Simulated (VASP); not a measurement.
Here is a VASP 6.6.1 calculation.

Contents of INCAR:

```
SYSTEM = Mn
PREC = Accurate ; ENCUT = 520
EDIFF = 1E-7 ; ISMEAR = -1
SIGMA = 0.1 ; LREAL = .False.
LASPH = .True. ; NELM = 100
ALGO = Normal ; ISIF = 2
LWAVE = .False. ; LCHARG = .False.
GGA = B5 ; ALDAX = 1.0
AGGAX = 1.0 ; AGGAC = 1.0
ALDAC = 0.0 ; NBANDS = 20
```

KPOINTS

```
regular mesh
0
Gamma
  16 16 9
  0 0 0
```

File POSCAR:

```
Mn
1.0
    2.5496522538      0.0000000000      0.0000000000
   -1.2748261269      2.2080636226      0.0000000000
    0.0000000000      0.0000000000      4.1059335569
Mn
2
Direct
    0.3333333333      0.6666666667      0.2500000000
    0.6666666667      0.3333333333      0.7500000000
```

Potentials or basis: VASP PAW PBE potentials, release 64 (Mn_pv).

The run is started by

```sh
$ cat potpaw_PBE.64/Mn_pv/POTCAR > POTCAR
$ mpirun -np 1 vasp_std > vasp.out
```

Question: Predict the pressure.

Answer: -8.9 GPa.

Question: Predict the band gap on the k mesh.

Answer: Zero (band 13 reaches 10.72 eV, above the bottom of band 14 at 8.96 eV).

Stress tensor (GPa, compression positive):
```
-8.83  0.00  0.00
 0.00 -8.83  0.00
 0.00  0.00 -9.08
```

Caveat: the PAW data sets were made with another functional, which shifts forces and pressure a little; the run has no spin polarisation. Spin polarisation is off, so any magnetic state and its effect on volume and gap are missing.

The BLYP single point behind this (2 atoms in its input) took 81 s (wall time) on one MPI rank of AMD EPYC 7R13 (Zen 3). The host was shared with other jobs, which can slow a run.
